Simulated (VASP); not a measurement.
# InBiSe4 (C2/m) in VASP: single point with PBE

Aim: the single point of InBiSe4 with PBE.

All numbers are computed with VASP 6.6.1; they aren't measurements. Logs are shortened: lines on timing, memory, paths and dates and some standing lists are left out, and cuts for length are marked.

### Step 1. The cell of the first run

Symmetry: C2/m, No. 12, monoclinic system. Conventional cell: a = 10.186 Å, b = 4.384 Å, c = 9.142 Å, α = 90.00°, β = 117.39°, γ = 90.00°. Within 4.0 Å of In (site symmetry 2/m) lie 6 Se at 3.01 to 3.07 Å. Within 3.9 Å of Bi (site symmetry 2/m) lie 8 Se at 2.98 to 3.38 Å. Se (site symmetry m) has 1 Se at 2.42 Å and 2 Bi at 2.98 Å and 1 In at 3.07 Å within 3.2 Å. Se (site symmetry m) has 1 Se at 2.42 Å and 2 In at 3.01 Å within 3.2 Å.

The cell was generated, and may not be a known phase.

### Step 2. Single point, PBE

Contents of INCAR:

```
SYSTEM = InBiSe4
PREC = Accurate
ENCUT = 500
EDIFF = 1E-6
ISMEAR = 0
SIGMA = 0.15
LREAL = .False.
LASPH = .True.
NELM = 120
ALGO = Normal
ISIF = 2
LWAVE = .False.
LCHARG = .False.
GGA = PE
NBANDS = 35
GGA_COMPAT = .False.
```

Contents of KPOINTS:

```
regular mesh
0
Gamma
  3 3 2
  0 0 0
```

Contents of POSCAR:

```
InBiSe4
1.0
    5.0812474407     -2.1919246238     -0.3486443598
    5.0812474407      2.1919246238     -0.3486443598
   -5.4105451228      0.0000000000      8.5071532029
In Bi Se
1 1 4
Direct
    0.0000000000      0.0000000000      0.0000000000
    0.5000000000      0.5000000000      0.5000000000
    0.9595230415      0.9595230415      0.2779812621
    0.2973661321      0.2973661321      0.7582610167
    0.0404769585      0.0404769585      0.7220187379
    0.7026338679      0.7026338679      0.2417389833
```

Potentials or basis: VASP PAW PBE potentials, release 64 (In_d, Bi_d, Se).

Run with:

```
> cat potpaw_PBE.64/In_d/POTCAR potpaw_PBE.64/Bi_d/POTCAR potpaw_PBE.64/Se/POTCAR > POTCAR
> mpirun -np 1 vasp_std > vasp.out
```

OUTCAR:

```text
SYSTEM = InBiSe4
   PREC = Accurate
   ENCUT = 500
   EDIFF = 1E-6
   ISMEAR = 0
   LREAL = .False.
   LASPH = .True.
   NELM = 120
   ISIF = 2
   GGA = PE

 ion  position               nearest neighbor table
   1  0.000  0.000  0.000-   6 3.01   6 3.01   4 3.01   4 3.01   3 3.07   5 3.07
   2  0.500  0.500  0.500-   5 2.98   5 2.98   3 2.98   3 2.98
   3  0.960  0.960  0.278-   6 2.42   2 2.98   2 2.98   1 3.07
   4  0.297  0.297  0.758-   5 2.42   1 3.01   1 3.01
   5  0.040  0.040  0.722-   4 2.42   2 2.98   2 2.98   1 3.07
   6  0.703  0.703  0.242-   3 2.42   1 3.01   1 3.01

  Warning from LATTYP: Got some problem with cell dimensions!
  Tried to take original basis but could not verify dimensions!
  LATTYP: Found a base centered monoclinic cell.
 ALAT       =    10.1863886522
 B/A-ratio  =     0.4303634386
 C/A-ratio  =     0.8974659404
 COS(beta)  =    -0.4600988643

  Lattice vectors:

 A1 = (  -5.0812474407,   2.1919246238,   0.3486443598)
 A2 = (  -5.0812474407,  -2.1919246238,   0.3486443598)
 A3 = (   4.7519497586,   0.0000000000,   7.8098644833)

Analysis of symmetry for initial positions (statically):
=====================================================================
 Subroutine PRICEL returns:
 Original cell was already a primitive cell.

 Routine SETGRP: Setting up the symmetry group for a
 base centered monoclinic supercell.

 Subroutine GETGRP returns: Found  4 space group operations
 (whereof  4 operations were pure point group operations)
 out of a pool of  4 trial point group operations.

The static configuration has the point symmetry C_2h.

Analysis of symmetry for dynamics (positions and initial velocities):
=====================================================================
 Subroutine PRICEL returns:
 Original cell was already a primitive cell.

 Routine SETGRP: Setting up the symmetry group for a
 base centered monoclinic supercell.

 Subroutine GETGRP returns: Found  4 space group operations
 (whereof  4 operations were pure point group operations)
 out of a pool of  4 trial point group operations.

The dynamic configuration has the point symmetry C_2h.

 Subroutine INISYM returns: Found  4 space group operations
 (whereof  4 operations are pure point group operations),
 and found     1 'primitive' translations

----------------------------------------------------------------------------------------

                                     Primitive cell

  volume of cell :     181.2309

  direct lattice vectors                    reciprocal lattice vectors
     5.081247441 -2.191924624 -0.348644360     0.102891036 -0.228110034  0.065438647
     5.081247441  2.191924624 -0.348644360     0.102891036  0.228110034  0.065438647
    -5.410545123  0.000000000  8.507153203     0.008433463  0.000000000  0.122911814

  length of vectors
     5.544832008  5.544832008 10.081946942     0.258656083  0.258656083  0.123200801

  position of ions in fractional coordinates (direct lattice)
     0.000000000  0.000000000  0.000000000
     0.500000000  0.500000000  0.500000000
     0.959523041  0.959523041  0.277981262
     0.297366132  0.297366132  0.758261017
     0.040476959  0.040476959  0.722018738
     0.702633868  0.702633868  0.241738983

  ion indices of the primitive-cell ions
   primitive index   ion index
                 1           1
                 2           2
                 3           3
                 4           4
                 5           5
                 6           6

----------------------------------------------------------------------------------------

 KPOINTS: regular mesh

Automatic generation of k-mesh.
 Grid dimensions read from file:
 generate k-points for:    3    3    2

 Generating k-lattice:

  Cartesian coordinates                     Fractional coordinates (reciprocal lattice)
     0.034297012 -0.076036678  0.021812882     0.333333333  0.000000000  0.000000000
     0.034297012  0.076036678  0.021812882     0.000000000  0.333333333  0.000000000
     0.004216731  0.000000000  0.061455907    -0.000000000 -0.000000000  0.500000000

  Length of vectors
     0.086218694  0.086218694  0.061600400

  Shift w.r.t. Gamma in fractional coordinates (k-lattice)
     0.000000000  0.000000000  0.000000000

 Subroutine IBZKPT returns following result:
 ===========================================

 Found      8 irreducible k-points:

 Following reciprocal coordinates:
            Coordinates               Weight
  0.000000  0.000000  0.000000      1.000000
  0.333333 -0.000000  0.000000      4.000000
  0.333333  0.333333  0.000000      2.000000
 -0.333333  0.333333  0.000000      2.000000
 -0.000000 -0.000000  0.500000      1.000000
  0.333333 -0.000000  0.500000      4.000000
  0.333333  0.333333  0.500000      2.000000
 -0.333333  0.333333  0.500000      2.000000
   k-points           NKPTS =      8   k-points in BZ     NKDIM =      8   number of bands    NBANDS=     35
   number of dos      NEDOS =    301   number of ions     NIONS =      6
   total plane-waves  NPLWV = 128000
   dimension x,y,z NGX =    40 NGY =   40 NGZ =   80
   dimension x,y,z NGXF=    80 NGYF=   80 NGZF=  160
   ions per type =               1   1   4
   NGX,Y,Z   is equivalent  to a cutoff of  11.99, 11.99, 13.19 a.u.
   NGXF,Y,Z  is equivalent  to a cutoff of  23.99, 23.99, 26.38 a.u.
 SYSTEM =  InBiSe4
   PREC   = accura    normal or accurate (medium, high low for compatibility)
   ISTART =      0    job   : 0-new  1-cont  2-samecut
   ICHARG =      2    charge: 1-file 2-atom 10-const
   ISPIN  =      1    spin polarized calculation?
   LNONCOLLINEAR =      F non collinear calculations
   LSORBIT =      F    spin-orbit coupling
   LASPH  =      T    aspherical Exc in radial PAW
   ENCUT  =  500.0 eV  36.75 Ry    6.06 a.u.  10.11 10.11 18.38*2*pi/ulx,y,z
   NELM   =    120;   NELMIN=  2; NELMDL= -5     # of ELM steps
   EDIFF  = 0.1E-05   stopping-criterion for ELM
   LREAL  =      F    real-space projection
   EDIFFG = 0.1E-04   stopping-criterion for IOM
   NSW    =      0    number of steps for IOM
   IBRION =     -1    ionic relax: 0-MD 1-quasi-New 2-CG
   NFREE  =      0    steps in history (QN), initial steepest desc. (CG)
   ISIF   =      2    stress and relaxation
   ISYM   =      2    0-nonsym 1-usesym 2-fastsym
   POTIM  = 0.5000    time-step for ionic-motion
   TEBEG  =    0.0;   TEEND  =   0.0 temperature during run
   PSTRESS=    0.0 pullay stress
   NELECT =      52.0000    total number of electrons
   NUPDOWN=      -1.0000    fix difference up-down
   EMIN   =  10.00;   EMAX   =-10.00  energy-range for DOS
   EFERMI =   0.00;   METHOD = LEGACY
   ISMEAR =     0;   SIGMA  =   0.15  broadening in eV -4-tet -1-fermi 0-gaus
   EFERMI_NEDOS =   21; number of points for ismear=-14 and -15
   IALGO  =     38    algorithm
   IMIX   =      4    mixing-type and parameters
     AMIX     =   0.40;   BMIX     =  1.00
     AMIX_MAG =   1.60;   BMIX_MAG =  1.00
  volume/ion in A,a.u.               =      30.21       203.83
  Fermi-wavevector in a.u.,A,eV,Ry     =   1.079771  2.040472 15.863119  1.165906
  Thomas-Fermi vector in A             =   2.215745
   LORBIT       =      0    0 simple, 1 ext, 2 COOP (PROOUT), +10 PAW based schemes
   GGA     = PE    functional components
   LHFCALC =     F    Hartree Fock is set to
   AEXX    =    0.0000 exact exchange contribution
   IVDW    =     0    specifies the selected vdW correction
   LEPSILON=     F    determine dielectric tensor
   LRPA    =     F    only Hartree local field effects (RPA)
 non-spin polarized calculation
 Gauss-broadening in eV      SIGMA  =   0.15
  energy-cutoff  :      500.00
  volume of cell :      181.23
 maximum number of plane-waves:      4612
   NGX = 21   NGY = 21   NGZ = 37

 number of electron      52.0000011 magnetization

 Free energy of the ion-electron system (eV)
  ---------------------------------------------------
  ext. energy  EPLUGINS =         0.00000000
  ---------------------------------------------------
  free energy    TOTEN  =       -21.00674057 eV

  energy without entropy =      -20.99276210  energy(sigma->0) =      -20.99975134

 E-fermi :   3.9566     XC(G=0):  -8.8592

 val. band max:        3.9252675659   @ k =   0.0000   0.0000   0.0000
 cond. band min:       4.3873496976   @ k =  -0.3333   0.3333   0.0000
 fundamental gap:      0.4620821317
 Fermi energy:         3.9566473999

 k-point     1 :       0.0000    0.0000    0.0000
  band No.  band energies     occupation
      1     -19.5343      2.00000
      2     -19.5265      2.00000
      3     -19.4804      2.00000
      4     -19.4695      2.00000
      5     -19.4539      2.00000
      6     -11.1577      2.00000
[... 27 lines left out ...]
     34       8.6463      0.00000
     35       8.6845      0.00000

 k-point     2 :       0.3333   -0.0000    0.0000
  band No.  band energies     occupation
      1     -19.5363      2.00000
      2     -19.5235      2.00000
      3     -19.4843      2.00000
      4     -19.4685      2.00000
      5     -19.4512      2.00000
      6     -10.8316      2.00000
[... 27 lines left out ...]
     34       9.0631      0.00000
     35       9.5037      0.00000

 k-point     3 :       0.3333    0.3333    0.0000
  band No.  band energies     occupation
      1     -19.5344      2.00000
      2     -19.5264      2.00000
      3     -19.4803      2.00000
      4     -19.4692      2.00000
      5     -19.4542      2.00000
      6     -10.9382      2.00000
[... 27 lines left out ...]
     34       8.4239      0.00000
     35       9.1481      0.00000

 k-point     4 :      -0.3333    0.3333    0.0000
  band No.  band energies     occupation
      1     -19.5363      2.00000
      2     -19.5235      2.00000
      3     -19.4843      2.00000
      4     -19.4683      2.00000
      5     -19.4514      2.00000
      6     -10.7091      2.00000
[... 27 lines left out ...]
     34       9.1552      0.00000
     35       9.4590      0.00000

 k-point     5 :      -0.0000   -0.0000    0.5000
  band No.  band energies     occupation
      1     -19.5343      2.00000
      2     -19.5265      2.00000
      3     -19.4804      2.00000
      4     -19.4694      2.00000
      5     -19.4539      2.00000
      6     -11.0786      2.00000
[... 27 lines left out ...]
     34       8.2594      0.00000
     35       9.7499      0.00000

 k-point     6 :       0.3333   -0.0000    0.5000
  band No.  band energies     occupation
      1     -19.5363      2.00000
      2     -19.5235      2.00000
      3     -19.4843      2.00000
      4     -19.4685      2.00000
      5     -19.4512      2.00000
      6     -10.7781      2.00000
[... 27 lines left out ...]
     34       9.0816      0.00000
     35       9.3376      0.00000

 k-point     7 :       0.3333    0.3333    0.5000
  band No.  band energies     occupation
      1     -19.5344      2.00000
      2     -19.5264      2.00000
      3     -19.4803      2.00000
      4     -19.4692      2.00000
      5     -19.4542      2.00000
      6     -10.9398      2.00000
[... 27 lines left out ...]
     34       8.4109      0.00000
     35       9.6839      0.00000

 k-point     8 :      -0.3333    0.3333    0.5000
  band No.  band energies     occupation
      1     -19.5363      2.00000
      2     -19.5235      2.00000
      3     -19.4843      2.00000
      4     -19.4683      2.00000
      5     -19.4514      2.00000
      6     -10.7185      2.00000
[... 27 lines left out ...]
     34       8.8405      0.00000
     35      10.0300      0.00000

------------------------ aborting loop because EDIFF is reached ----------------------------------------

  FORCE on cell =-STRESS in cart. coord.  units (eV):
  Direction    XX          YY          ZZ          XY          YZ          ZX
  --------------------------------------------------------------------------------------
  -------------------------------------------------------------------------------------
  Total        0.5986026     -0.3082403      0.2424418      0.0000000      0.0000000     -0.2121813
  in kB        5.2919641     -2.7250073      2.1433142      0.0000000      0.0000000     -1.8757952
  external PRESSURE =       1.5700903 kB  Pullay stress =       0.0000000 kB

 VOLUME and BASIS-vectors are now :
 -----------------------------------------------------------------------------
  energy-cutoff  :      500.00
  volume of cell :      181.23
      direct lattice vectors                 reciprocal lattice vectors
     5.081247441 -2.191924624 -0.348644360     0.102891036 -0.228110034  0.065438647
     5.081247441  2.191924624 -0.348644360     0.102891036  0.228110034  0.065438647
    -5.410545123  0.000000000  8.507153203     0.008433463  0.000000000  0.122911814

 POSITION                                       TOTAL-FORCE (eV/Angst)
 -----------------------------------------------------------------------------------
      0.00000      0.00000      0.00000        -0.000000      0.000000      0.000000
      2.37597      0.00000      3.90493        -0.000000      0.000000      0.000000
      8.24712      0.00000      1.69576         0.013360      0.000000     -0.005754
     -1.08062      0.00000      6.24329         0.013661      0.000000      0.001504
     -3.49517      0.00000      6.11410        -0.013360      0.000000      0.005754
      5.83257      0.00000      1.56657        -0.013661      0.000000     -0.001504
 -----------------------------------------------------------------------------------
    total drift:                                0.000000      0.000000     -0.000000

  FREE ENERGIE OF THE ION-ELECTRON SYSTEM (eV)
  ---------------------------------------------------
  free  energy   TOTEN  =       -21.0067405702 eV

  energy  without entropy=      -20.9927621027  energy(sigma->0) =      -20.99975134
```

Wall time 86 s (1 thread of Intel Xeon 8481C, shared host); peak memory 0.36 GiB.

Results:

| Quantity | Value |
| --- | --- |
| Free energy | -21.0067 eV |
| Pressure | 0.2 GPa |
| Largest force | 0.015 eV/Å |
| Band gap on the k mesh | zero (bands 26 and 27 overlap by 0.49 eV) |

Forces in eV/Å, atoms in the order of the input:
```
In   0.000  0.000  0.000
Bi   0.000  0.000  0.000
Se   0.013  0.000 -0.006
Se   0.014  0.000  0.002
Se  -0.013  0.000  0.006
Se  -0.014  0.000 -0.002
```

Stress tensor (GPa, compression positive):
```
 0.53  0.00 -0.19
 0.00 -0.27  0.00
-0.19  0.00  0.21
```

Levels at points of the mesh, in eV from the Fermi level:
| k point | band 24 | band 25 | band 26 | band 27 | band 28 | band 29 |
| --- | --- | --- | --- | --- | --- | --- |
| (0.00, 0.00, 0.00) | -1.65 | -1.27 | -0.29 | -0.03 | 0.56 | 2.05 |
| (0.00, 0.00, 0.50) | -1.57 | -1.44 | -1.04 | 0.57 | 1.36 | 1.61 |

Caveat: the k points lie up to 0.54 Å⁻¹ apart; spin-orbit coupling is left out, which moves the levels of the heavy elements.

The gap in the log of VASP goes by the Fermi energy; the results here count the filled bands.